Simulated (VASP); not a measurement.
Wanted: the native input for a VASP 6.6.1 run.

```
Task                   : single point
Functional             : PBE
Potentials or basis    : VASP PAW PBE potentials, release 64 (Rb_sv)
Cutoff                 : 400 eV
k mesh                 : 6 × 6 × 6
Occupations            : gaussian, width 0.1 eV
Spin                   : no spin polarisation
Dipole correction      : no
Further INCAR settings : ALGO = Normal; EDIFF = 1e-06; NBANDS = 20
```

The structure of Rb lies in POSCAR:

```
Rb
1.0
    0.0000000000      4.9123180000      4.9123180000
    4.9123180000      0.0000000000      4.9123180000
    4.9123180000      4.9123180000      0.0000000000
Rb
3
Direct
    0.2500000000      0.2500000000      0.2500000000
    0.7500000000      0.7500000000      0.7500000000
    0.5000000000      0.5000000000      0.5000000000
```

One way to write it, as run:

INCAR

```
ALGO     = Normal         # electronic algorithm
EDIFF    = 1E-6           # SCF threshold, eV
ENCUT    = 400            # plane-wave cutoff, eV
GGA      = PE             # functional
GGA_COMPAT= F            
ISIF     = 2              # what is computed and relaxed
ISMEAR   = 0              # smearing method
LASPH    = T              # aspherical terms in the spheres
LCHARG   = T              # write CHGCAR
LELF     = T              # ELF
LREAL    = F              # projectors in reciprocal space
LVHAR    = T            
LWAVE    = F              # write WAVECAR
NBANDS   = 20             # bands
NELM     = 120            # most SCF steps
PREC     = Accurate       # precision mode
SIGMA    = 0.1            # smearing width, eV
```

KPOINTS

```
k-points
0
Gamma
  6 6 6
```

Potentials or basis: VASP PAW PBE potentials, release 64 (Rb_sv).

Command:

```bash
$ cat potpaw_PBE.64/Rb_sv/POTCAR > POTCAR
$ mpirun -np 1 vasp_std > vasp.out
```

It gave:

```json
{"Pressure": "1.1 GPa", "Band gap on the k mesh": "zero (an odd number of electrons rules out a gap without spin polarisation)"}
```

Wall time 43 s on 1 thread of AMD EPYC 7R43 64-Core Processor (Zen 3), with other jobs on the host, peak memory 0.27 GiB.
